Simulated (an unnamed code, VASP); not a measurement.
## One calculation of BaTiO3, two programs

```
Ba Ti O
1.0
     3.92422    0.00000    0.00000
     0.00000    3.92422    0.00000
     0.00000    0.00000    3.92422
Ba Ti O
1 1 3
Direct
  0.50000 0.50000 0.50000
  0.00000 0.00000 0.00000
  0.00000 0.00000 0.50000
  0.00000 0.50000 0.00000
  0.50000 0.00000 0.00000
```

Alike in both runs: task single point; functional PBEsol; k mesh 7 × 7 × 7; occupations fermi-dirac, width 0.05 eV; no spin polarisation.

|  | VASP | unnamed code |
| --- | --- | --- |
| version | VASP 6.6.1 | unnamed code |
| potentials or method | VASP PAW PBE potentials, release 64 (Ba_sv, Ti_sv, O_h) | unnamed-code PAW |
| plane-wave cutoff (eV) | 1340 | 420 |
| valence electrons in the cell | 40 | 40 |

```tsv
	VASP	unnamed code	unnamed code less VASP
gap on the k mesh at the Fermi level (eV)	1.88	1.92	+0.039
least direct gap on the mesh (eV)	1.89	1.92	+0.027
pressure (GPa)	8.9	6.8	-2.15
```

VASP's potentials were made for PBE, not for PBEsol. The functional is the same, so the differences come from potentials, cutoffs and numerics.

Spin-orbit coupling is off throughout. Noted on the unnamed code's run: odd divisions of the mesh miss points on the zone boundary, where band edges often lie, so the gap on the mesh can be too wide.

Cost of the runs:

|  | VASP | unnamed code |
| --- | --- | --- |
| wall time | not given | 3 s |
| run on | 1 core | 1 thread |
| processor | Intel Xeon Platinum 8488C (Sapphire Rapids) | Intel Xeon at 2.3 GHz |
| launch command | `mpirun -np 1 vasp_std > vasp.out` | `dft run input.yaml --threads 1 --pin off --max-ram 3584MiB --backend cpu --events-out ev --progress --plain --runs-dir out` |

Each run was timed once on a host shared with other jobs, which can slow it. A run may also have computed things that aren't shown. The unnamed code was a development build. These times show the scale of the cost.
